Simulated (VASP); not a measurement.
Runs of VASP 6.6.1 on InAs. The structure is that of space group F-43m (No. 216), or close to it. The cells are those of the table. 

```tsv
cell	gap on the mesh (eV)	pressure (GPa)
a = 4.136 Å, angles 60.0°, 2 atoms	0.22	9.0
a = 4.354 Å, angles 60.0°, 2 atoms	none	(b)
a = 4.226 Å, angles 60.0°, 2 atoms	none	(a)
a = 4.269 Å, angles 60.0°, 2 atoms	none	1.5
```

Alike in all rows: task single point; level PBEsol; potentials or basis VASP PAW PBE potentials, release 64 (In_d, As); no spin polarisation; k mesh 12 × 12 × 12; cutoff (eV) 500; smearing gaussian 0.02 eV.

Q: Estimate the missing entries.

A: (a) 3.6; (b) -1.7.

Caveats: semilocal functionals underestimate gaps, and a narrow one can read as zero; the PAW data sets were made with another functional, which shifts forces and pressure a little; spin-orbit coupling is left out, which moves the levels of the heavy elements; the cell stands under pressure (at least some runs).

A k mesh can miss the band edges, and the runs leave out spin-orbit coupling on As, In.

A gap of «none» marks levels without a gap at the run's occupations.

Timing: 4 timed runs behind this (PBEsol single point; inputs of 2 atoms) took 33 to 52 s of wall time each, on one MPI rank of various AMD EPYC and Intel Xeon processors. Launch command: `mpirun -np 1 vasp_std > vasp.out`. The hosts were shared, so the times are rough.
